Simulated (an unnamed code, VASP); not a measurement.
**CoH4: VASP beside the unnamed code**

```
Co H
1.0
     2.63485    0.00000    0.00000
    -1.31742    2.28185    0.00000
     0.00000    0.00000    5.71654
Co H
1 4
Direct
  0.00000 0.00000 0.00000
  0.33333 0.66667 0.16913
  0.33333 0.66667 0.83087
  0.66667 0.33333 0.83087
  0.66667 0.33333 0.16913
```

Alike in both runs: task relaxation of cell and atoms; functional PBE; k mesh 18 × 18 × 8; occupations gaussian, width 0.1 eV; no spin polarisation.

```csv
,VASP,unnamed code
version,VASP 6.6.1,unnamed code
potentials or method,"VASP PAW PBE potentials, release 64 (Co_sv, H)","scalar-relativistic, plane waves, PAW"
plane-wave cutoff (eV),690,420
valence electrons in the cell,21,21
```

|  | VASP | unnamed code | unnamed code less VASP |
| --- | --- | --- | --- |
| gap on the k mesh at the Fermi level, each at its own relaxed structure (eV) | none | none | - |
| relaxed volume (Å³/atom) | 6.13 | 6.27 | +0.140 |
| relaxed length of the cell vector where the two differ most in proportion (Å) | 5.099 | 5.207 | +0.1084 |

A gap of «none» marks a metal or a gap that the smearing closes.

Run times:

- unnamed code: 96 s of wall time on 1 thread of an Arm Neoverse V2, started by `dft run input.yaml --threads 1 --pin off --max-ram 2560MiB --backend cpu --events-out ev --progress --plain --runs-dir out`.

Each run was timed once on a shared host, so it is rough. The unnamed code's time covers its whole relaxation, of 18 steps. The unnamed code was a development build. These times show the scale of the cost.
